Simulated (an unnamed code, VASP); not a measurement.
# Two plane-wave programs on Al3Ru2

```xyz
10
Lattice="-3.0773 0.0000 0.0000 0.0000 -3.0773 0.0000 0.0000 0.0000 17.2743" Properties=species:S:1:pos:R:3 pbc="T T T"
Al   -1.5387   -1.5387    2.1397
Al   -3.0773    0.0000    9.2769
Al   -1.5387   -1.5387   13.6470
Al   -3.0773   -3.0773    6.5098
Al    0.0000    0.0000   12.0440
Al   -1.5387   -1.5387    4.9068
Ru   -1.5387   -1.5387   10.7888
Ru   -3.0773   -3.0773    3.6516
Ru   -1.5387   -1.5387    7.7650
Ru   -3.0773   -3.0773    0.6278
```

Alike in both runs: task single point; functional r2SCAN; k mesh 15 × 15 × 4; occupations gaussian, width 0.15 eV; no spin polarisation.

|  | VASP | unnamed code |
| --- | --- | --- |
| version | VASP 6.6.1 | unnamed code |
| potentials or method | VASP PAW PBE potentials, release 64 (Al, Ru_pv) | scalar-relativistic, plane waves, PAW |
| plane-wave cutoff (eV) | 520 | 500 |
| valence electrons in the cell | 74 | 82 |

The unnamed code gave:

```
gap on the k mesh at the Fermi level (eV)                     : none
pressure (GPa)                                                : -4.4
traceless stress, the component that is largest in VASP (GPa) : 1.98
rms of the force components (eV/Å)                            : 0.249
```

Problem. Which values does VASP return?

Solution. gap on the k mesh at the Fermi level (eV): none; pressure (GPa): -4.4; traceless stress, the component that is largest in VASP (GPa): 1.95; rms of the force components (eV/Å): 0.247.

VASP's potentials were made for PBE, not for r2SCAN. Atom by atom the forces differ by 0.008 eV/Å (rms over components). A gap of «none» marks a metal or a gap that the smearing closes. With one functional, cell and mesh, what is left measures potentials, basis and numerics. VASP's potentials hold 74 valence electrons a cell and the unnamed code's 82, so a difference there can come from the potentials and not from the codes.

Run times:

|  | VASP | unnamed code |
| --- | --- | --- |
| wall time | not given | 63 s |
| run on | 4 cores (one MPI rank each) | 2 threads |
| processor | virtual AMD Turin | Arm Neoverse V2 |
| launch command | `mpirun -np 4 vasp_std > vasp.out` | `dft run input.yaml --threads 2 --pin off --max-ram 5120MiB --backend cpu --events-out ev --progress --plain --runs-dir out` |

Each run was timed once on a shared host, so it is rough. A time includes anything else that the run computed. The unnamed code was a development build.
